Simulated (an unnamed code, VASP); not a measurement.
## Two plane-wave programs on InAs

INCAR

```
SYSTEM = InAs
ALGO = Normal ; EDIFF = 1E-6
ENCUT = 500 ; GGA = PS
GGA_COMPAT = .FALSE. ; ISIF = 2
ISMEAR = 0 ; LASPH = .TRUE.
LCHARG = .FALSE. ; LORBIT = 11
LORBMOM = .TRUE. ; LREAL = .FALSE.
LSORBIT = .TRUE. ; LWAVE = .FALSE.
MAGMOM = 0 0 0 0 0 0 ; NBANDS = 30
NELM = 200 ; PREC = Accurate
SIGMA = 0.02
```

Contents of KPOINTS:

```
k-points
0
G
  12 12 12
  0 0 0
```

POSCAR

```
InAs
1.0
    0.0000000000      2.8916053807      2.8916053807
    2.8916053807      0.0000000000      2.8916053807
    2.8916053807      2.8916053807      0.0000000000
In As
1 1
Direct
    0.0000000000      0.0000000000      0.0000000000
    0.2500000000      0.2500000000      0.2500000000
```

Input for the unnamed code:

```yaml
crystal:
  lattice:
    - [0.0, 2.8916053807, 2.8916053807]
    - [2.8916053807, 0.0, 2.8916053807]
    - [2.8916053807, 2.8916053807, 0.0]
  atoms:
    - { symbol: In, position: [0.0, 0.0, 0.0] }
    - { symbol: As, position: [0.25, 0.25, 0.25] }
scf:
  occupations: { method: gaussian, width: 0.02 }
output:
  forces: true
  stress: true
  eigenvalues: true
  write_density: true
  write_potential: true
  elf: true
  volumetric_format: npy
hamiltonian:
  xc: pbesol
magnetization:
  noncollinear: true
  spin_orbit: true
basis:
  ecutwfc: 500
kpoints:
  mp_grid: { grid: [12, 12, 12] }
```

Alike in both runs: task single point; functional PBEsol; k mesh 12 × 12 × 12; occupations gaussian, width 0.02 eV; non-collinear spin, spin-orbit coupling.

|  | VASP | unnamed code |
| --- | --- | --- |
| version | VASP 6.6.1 | unnamed code |
| potentials or method | VASP PAW PBE potentials, release 64 (In_d, As) | plane waves, PAW |
| plane-wave cutoff (eV) | 500 | 500 |
| valence electrons in the cell | 18 | 28 |

|  | VASP | unnamed code | unnamed code less VASP |
| --- | --- | --- | --- |
| pressure (GPa) | 12.4 | 12.2 | -0.22 |

VASP's potentials were made for PBE, not for PBEsol. With one functional, cell and mesh, what is left measures potentials, basis and numerics. VASP's potentials hold 18 valence electrons a cell and the unnamed code's 28, so a difference there can come from the potentials and not from the codes.

How long it took:

|  | unnamed code | VASP |
| --- | --- | --- |
| wall time | 11 s | not given |
| run on | 4 threads | 1 core |
| processor | Intel Xeon 6975P-C (Granite Rapids) | virtual AMD Turin |
| launch command | `dft run input.yaml --threads 4 --pin off --max-ram 10240MiB --backend cpu --events-out ev --progress --plain --runs-dir out` | `mpirun -np 1 vasp_ncl > vasp.out` |

Each time is that of a single run on a host shared with other jobs, which can slow it. A run may also have computed things that aren't shown. The unnamed code was a development build.
